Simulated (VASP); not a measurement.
# SiO2 (P4_12_12) in VASP: single point with PBEsol

Aim: the single point of SiO2 with PBEsol.

Everything below comes from runs of VASP 6.6.1. Logs are shortened: lines on timing, memory, paths and dates and some standing lists are left out, and cuts for length are marked.

### Step 1. The cell of the first run

Symmetry: P4_12_12, No. 92, tetragonal system. The conventional cell has a = 5.028 Å, b = 5.028 Å, c = 7.009 Å, α = 90.00°, β = 90.00°, γ = 90.00°. Within 2.2 Å of Si (site symmetry 2) lie 4 O at 1.62 Å. O (site symmetry 1) has 2 Si at 1.62 Å within 2.2 Å.

### Step 2. Single point, PBEsol

INCAR

```
SYSTEM = SiO2
ALGO = Normal
EDIFF = 1E-6
ENCUT = 520
GGA = PS
ISIF = 2
ISMEAR = 0
LASPH = .TRUE.
LCHARG = .TRUE.
LELF = .TRUE.
LREAL = .FALSE.
LVHAR = .TRUE.
LWAVE = .FALSE.
NBANDS = 44
NELM = 100
PREC = Accurate
SIGMA = 0.02
```

KPOINTS

```
k-points
0
G
  6 6 4
  0 0 0
```

POSCAR

```
SiO2
1.0
    5.0280710683      0.0000000000      0.0000000000
    0.0000000000      5.0280710683      0.0000000000
    0.0000000000      0.0000000000      7.0088699743
Si O
4 8
Direct
    0.2980688188      0.2980688188      0.0000000000
    0.2019311812      0.7980688188      0.2500000000
    0.7019311812      0.7019311812      0.5000000000
    0.7980688188      0.2019311812      0.7500000000
    0.2395636083      0.1019535985      0.1783767439
    0.3980464015      0.7395636083      0.4283767439
    0.7604363917      0.8980464015      0.6783767439
    0.6019535985      0.2604363917      0.9283767439
    0.7395636083      0.3980464015      0.5716232561
    0.8980464015      0.7604363917      0.3216232561
    0.2604363917      0.6019535985      0.0716232561
    0.1019535985      0.2395636083      0.8216232561
```

Potentials or basis: VASP PAW PBE potentials, release 64 (Si, O).

Launch:

```
> cat potpaw_PBE.64/Si/POTCAR potpaw_PBE.64/O/POTCAR > POTCAR
> mpirun -np 1 vasp_std > vasp.out
```

OUTCAR:

```text
SYSTEM = SiO2
   EDIFF = 1E-6
   ENCUT = 520
   GGA = PS
   ISIF = 2
   ISMEAR = 0
   LASPH = .TRUE.
   LREAL = .FALSE.
   NELM = 100
   PREC = Accurate

 ion  position               nearest neighbor table
   1  0.298  0.298  0.000-   5 1.62  12 1.62  11 1.62   8 1.62   2 3.10   4 3.10   2 3.10   4 3.10

   2  0.202  0.798  0.250-   6 1.62  11 1.62  10 1.62   5 1.62   1 3.10   3 3.10   1 3.10   3 3.10

   3  0.702  0.702  0.500-   7 1.62  10 1.62   9 1.62   6 1.62   2 3.10   4 3.10   4 3.10   2 3.10

   4  0.798  0.202  0.750-   8 1.62   9 1.62   7 1.62  12 1.62   1 3.10   3 3.10   3 3.10   1 3.10

   5  0.240  0.102  0.178-   1 1.62   2 1.62
   6  0.398  0.740  0.428-   2 1.62   3 1.62
   7  0.760  0.898  0.678-   3 1.62   4 1.62
   8  0.602  0.260  0.928-   4 1.62   1 1.62
   9  0.740  0.398  0.572-   4 1.62   3 1.62
  10  0.898  0.760  0.322-   3 1.62   2 1.62
  11  0.260  0.602  0.072-   2 1.62   1 1.62
  12  0.102  0.240  0.822-   1 1.62   4 1.62

  LATTYP: Found a simple tetragonal cell.
 ALAT       =     5.0280710683
 C/A-ratio  =     1.3939480725

  Lattice vectors:

 A1 = (   5.0280710683,   0.0000000000,   0.0000000000)
 A2 = (   0.0000000000,   5.0280710683,   0.0000000000)
 A3 = (   0.0000000000,   0.0000000000,   7.0088699743)

Analysis of symmetry for initial positions (statically):
=====================================================================
 Subroutine PRICEL returns:
 Original cell was already a primitive cell.

 Routine SETGRP: Setting up the symmetry group for a
 simple tetragonal supercell.

 Subroutine GETGRP returns: Found  8 space group operations
 (whereof  2 operations were pure point group operations)
 out of a pool of 16 trial point group operations.

The static configuration has the point symmetry C_2 .
 The point group associated with its full space group is D_4 .

Analysis of symmetry for dynamics (positions and initial velocities):
=====================================================================
 Subroutine PRICEL returns:
 Original cell was already a primitive cell.

 Routine SETGRP: Setting up the symmetry group for a
 simple tetragonal supercell.

 Subroutine GETGRP returns: Found  8 space group operations
 (whereof  2 operations were pure point group operations)
 out of a pool of 16 trial point group operations.

The dynamic configuration has the point symmetry C_2 .
 The point group associated with its full space group is D_4 .

 Subroutine INISYM returns: Found  8 space group operations
 (whereof  2 operations are pure point group operations),
 and found     1 'primitive' translations

----------------------------------------------------------------------------------------

                                     Primitive cell

  volume of cell :     177.1947

  direct lattice vectors                    reciprocal lattice vectors
     5.028071068  0.000000000  0.000000000     0.198883426  0.000000000  0.000000000
     0.000000000  5.028071068  0.000000000     0.000000000  0.198883426  0.000000000
     0.000000000  0.000000000  7.008869974     0.000000000  0.000000000  0.142676352

  length of vectors
     5.028071068  5.028071068  7.008869974     0.198883426  0.198883426  0.142676352

  position of ions in fractional coordinates (direct lattice)
     0.298068819  0.298068819  0.000000000
     0.201931181  0.798068819  0.250000000
     0.701931181  0.701931181  0.500000000
     0.798068819  0.201931181  0.750000000
     0.239563608  0.101953599  0.178376744
     0.398046401  0.739563608  0.428376744
     0.760436392  0.898046401  0.678376744
     0.601953599  0.260436392  0.928376744
     0.739563608  0.398046401  0.571623256
     0.898046401  0.760436392  0.321623256
     0.260436392  0.601953599  0.071623256
     0.101953599  0.239563608  0.821623256

  ion indices of the primitive-cell ions
   primitive index   ion index
                 1           1
                 2           2
                 3           3
                 4           4
                 5           5
                 6           6
                 7           7
                 8           8
                 9           9
                10          10
                11          11
                12          12

----------------------------------------------------------------------------------------

 KPOINTS: k-points

Automatic generation of k-mesh.
 Grid dimensions read from file:
 generate k-points for:    6    6    4

 Generating k-lattice:

  Cartesian coordinates                     Fractional coordinates (reciprocal lattice)
     0.033147238  0.000000000  0.000000000     0.166666667  0.000000000  0.000000000
     0.000000000  0.033147238  0.000000000     0.000000000  0.166666667  0.000000000
     0.000000000  0.000000000  0.035669088     0.000000000  0.000000000  0.250000000

  Length of vectors
     0.033147238  0.033147238  0.035669088

  Shift w.r.t. Gamma in fractional coordinates (k-lattice)
     0.000000000  0.000000000  0.000000000

 Subroutine IBZKPT returns following result:
 ===========================================

 Found     30 irreducible k-points:

 Following reciprocal coordinates:
            Coordinates               Weight
  0.000000  0.000000  0.000000      1.000000
  0.166667  0.000000  0.000000      4.000000
  0.333333  0.000000  0.000000      4.000000
  0.500000  0.000000  0.000000      2.000000
  0.166667  0.166667  0.000000      4.000000
  0.333333  0.166667  0.000000      8.000000
[... 16 lines left out ...]
  0.333333  0.000000  0.500000      4.000000
  0.500000  0.000000  0.500000      2.000000
 [... further k-points ...]
   k-points           NKPTS =     30   k-points in BZ     NKDIM =     30   number of bands    NBANDS=     44
   number of dos      NEDOS =    301   number of ions     NIONS =     12
   total plane-waves  NPLWV =  86400
   dimension x,y,z NGX =    40 NGY =   40 NGZ =   54
   dimension x,y,z NGXF=    80 NGYF=   80 NGZF=  108
   ions per type =               4   8
   NGX,Y,Z   is equivalent  to a cutoff of  13.23, 13.23, 12.81 a.u.
   NGXF,Y,Z  is equivalent  to a cutoff of  26.45, 26.45, 25.62 a.u.
 SYSTEM =  SiO2
   PREC   = accura    normal or accurate (medium, high low for compatibility)
   ISTART =      0    job   : 0-new  1-cont  2-samecut
   ICHARG =      2    charge: 1-file 2-atom 10-const
   ISPIN  =      1    spin polarized calculation?
   LNONCOLLINEAR =      F non collinear calculations
   LSORBIT =      F    spin-orbit coupling
   LASPH  =      T    aspherical Exc in radial PAW
   ENCUT  =  520.0 eV  38.22 Ry    6.18 a.u.   9.35  9.35 13.03*2*pi/ulx,y,z
   NELM   =    100;   NELMIN=  2; NELMDL= -5     # of ELM steps
   EDIFF  = 0.1E-05   stopping-criterion for ELM
   LREAL  =      F    real-space projection
   EDIFFG = 0.1E-04   stopping-criterion for IOM
   NSW    =      0    number of steps for IOM
   IBRION =     -1    ionic relax: 0-MD 1-quasi-New 2-CG
   NFREE  =      0    steps in history (QN), initial steepest desc. (CG)
   ISIF   =      2    stress and relaxation
   ISYM   =      2    0-nonsym 1-usesym 2-fastsym
   POTIM  = 0.5000    time-step for ionic-motion
   TEBEG  =    0.0;   TEEND  =   0.0 temperature during run
   PSTRESS=    0.0 pullay stress
   NELECT =      64.0000    total number of electrons
   NUPDOWN=      -1.0000    fix difference up-down
   EMIN   =  10.00;   EMAX   =-10.00  energy-range for DOS
   EFERMI =   0.00;   METHOD = LEGACY
   ISMEAR =     0;   SIGMA  =   0.02  broadening in eV -4-tet -1-fermi 0-gaus
   EFERMI_NEDOS =   21; number of points for ismear=-14 and -15
   IALGO  =     38    algorithm
   IMIX   =      4    mixing-type and parameters
     AMIX     =   0.40;   BMIX     =  1.00
     AMIX_MAG =   1.60;   BMIX_MAG =  1.00
  volume/ion in A,a.u.               =      14.77        99.65
  Fermi-wavevector in a.u.,A,eV,Ry     =   1.165873  2.203180 18.493851  1.359260
  Thomas-Fermi vector in A             =   2.302393
   LORBIT       =      0    0 simple, 1 ext, 2 COOP (PROOUT), +10 PAW based schemes
   GGA     = PS    functional components
   LHFCALC =     F    Hartree Fock is set to
   AEXX    =    0.0000 exact exchange contribution
   IVDW    =     0    specifies the selected vdW correction
   LEPSILON=     F    determine dielectric tensor
   LRPA    =     F    only Hartree local field effects (RPA)
 non-spin polarized calculation
 Gauss-broadening in eV      SIGMA  =   0.02
  energy-cutoff  :      520.00
  volume of cell :      177.19
 maximum number of plane-waves:      4815
 NGX is ok and might be reduce to    40

 number of electron      64.0000004 magnetization

 Free energy of the ion-electron system (eV)
  ---------------------------------------------------
  ext. energy  EPLUGINS =         0.00000000
  ---------------------------------------------------
  free energy    TOTEN  =       -98.69445751 eV

  energy without entropy =      -98.69445751  energy(sigma->0) =      -98.69445751

 E-fermi :  -0.0450     XC(G=0):  -8.4160

 val. band max:       -0.1454060047   @ k =   0.0000   0.0000   0.0000
 cond. band min:       5.4250338038   @ k =   0.0000   0.0000   0.0000
 fundamental gap:      5.5704398085
 Fermi energy:        -0.0450377782

 k-point     1 :       0.0000    0.0000    0.0000
  band No.  band energies     occupation
      1     -19.4743      2.00000
      2     -18.5813      2.00000
      3     -18.5813      2.00000
      4     -17.4187      2.00000
      5     -17.3806      2.00000
      6     -17.3779      2.00000
[... 36 lines left out ...]
     43      10.9549      0.00000
     44      11.0709      0.00000
[... 1040 lines left out ...]
      4     -18.0534      2.00000
      5     -17.4183      2.00000
      6     -17.4183      2.00000
[... 36 lines left out ...]
     43      11.1401      0.00000
     44      11.1861      0.00000

 [... further k-points ...]

------------------------ aborting loop because EDIFF is reached ----------------------------------------

  FORCE on cell =-STRESS in cart. coord.  units (eV):
  Direction    XX          YY          ZZ          XY          YZ          ZX
  --------------------------------------------------------------------------------------
  -------------------------------------------------------------------------------------
  Total        0.4754311      0.4754311      0.4143413      0.0000000      0.0000000      0.0000000
  in kB        4.2988014      4.2988014      3.7464328      0.0000000      0.0000000      0.0000000
  external PRESSURE =       4.1146786 kB  Pullay stress =       0.0000000 kB

 VOLUME and BASIS-vectors are now :
 -----------------------------------------------------------------------------
  energy-cutoff  :      520.00
  volume of cell :      177.19
      direct lattice vectors                 reciprocal lattice vectors
     5.028071068  0.000000000  0.000000000     0.198883426  0.000000000  0.000000000
     0.000000000  5.028071068  0.000000000     0.000000000  0.198883426  0.000000000
     0.000000000  0.000000000  7.008869974     0.000000000  0.000000000  0.142676352

 POSITION                                       TOTAL-FORCE (eV/Angst)
 -----------------------------------------------------------------------------------
      1.49871      1.49871      0.00000         0.019177      0.019177      0.000000
      1.01532      4.01275      1.75222        -0.019177      0.019177      0.000000
      3.52936      3.52936      3.50443        -0.019177     -0.019177      0.000000
      4.01275      1.01532      5.25665         0.019177     -0.019177      0.000000
      1.20454      0.51263      1.25022        -0.000517      0.009910      0.005184
      2.00141      3.71858      3.00244        -0.009910     -0.000517      0.005184
      3.82353      4.51544      4.75465         0.000517     -0.009910      0.005184
      3.02667      1.30949      6.50687         0.009910      0.000517      0.005184
      3.71858      2.00141      4.00643        -0.000517     -0.009910     -0.005184
      4.51544      3.82353      2.25422        -0.009910      0.000517     -0.005184
      1.30949      3.02667      0.50200         0.000517      0.009910     -0.005184
      0.51263      1.20454      5.75865         0.009910     -0.000517     -0.005184
 -----------------------------------------------------------------------------------
    total drift:                               -0.000000      0.000000     -0.000000

  FREE ENERGIE OF THE ION-ELECTRON SYSTEM (eV)
  ---------------------------------------------------
  free  energy   TOTEN  =       -98.6944575148 eV

  energy  without entropy=      -98.6944575148  energy(sigma->0) =      -98.69445751
```

Wall time 3.3 min (1 thread of Intel Xeon Platinum 8488C (Sapphire Rapids), shared host); peak memory 0.36 GiB.

What came out:

| Item | Value |
| --- | --- |
| Free energy | -98.6945 eV |
| Pressure | 0.4 GPa |
| Largest force | 0.027 eV/Å |
| Band gap on the k mesh | 5.57 eV |

Forces on the atoms (eV/Å):
```
Si   0.019  0.019  0.000
Si  -0.019  0.019  0.000
Si  -0.019 -0.019  0.000
Si   0.019 -0.019  0.000
O   -0.001  0.010  0.005
O   -0.010 -0.001  0.005
O    0.001 -0.010  0.005
O    0.010  0.001  0.005
O   -0.001 -0.010 -0.005
O   -0.010  0.001 -0.005
O    0.001  0.010 -0.005
O    0.010 -0.001 -0.005
```

Levels at points of the mesh, in eV from the valence-band top:
```
           k point  band 28  band 29  band 30  band 31  band 32  band 33  band 34  band 35  band 36  band 37
(0.00, 0.00, 0.00)    -1.21    -0.68    -0.28    -0.28     0.00     5.57     8.65     8.65     8.98     8.98
(0.50, 0.00, 0.00)    -1.02    -0.65    -0.65    -0.48    -0.48     7.57     7.57     9.11     9.11     9.54
(0.50, 0.50, 0.00)    -1.33    -0.59    -0.59    -0.55    -0.55     8.55     8.55     8.65     8.65     9.63
(0.00, 0.00, 0.50)    -0.80    -0.52    -0.52    -0.40    -0.40     6.80     6.80     9.24     9.24     9.38
(0.50, 0.00, 0.50)    -0.99    -0.93    -0.93    -0.17    -0.17     7.82     7.82     8.84     8.84     9.14
(0.50, 0.50, 0.50)    -1.35    -0.63    -0.63    -0.63    -0.63     9.06     9.06     9.06     9.06     9.61
```

Caveat: the PAW data sets were made with another functional, which shifts forces and pressure a little.
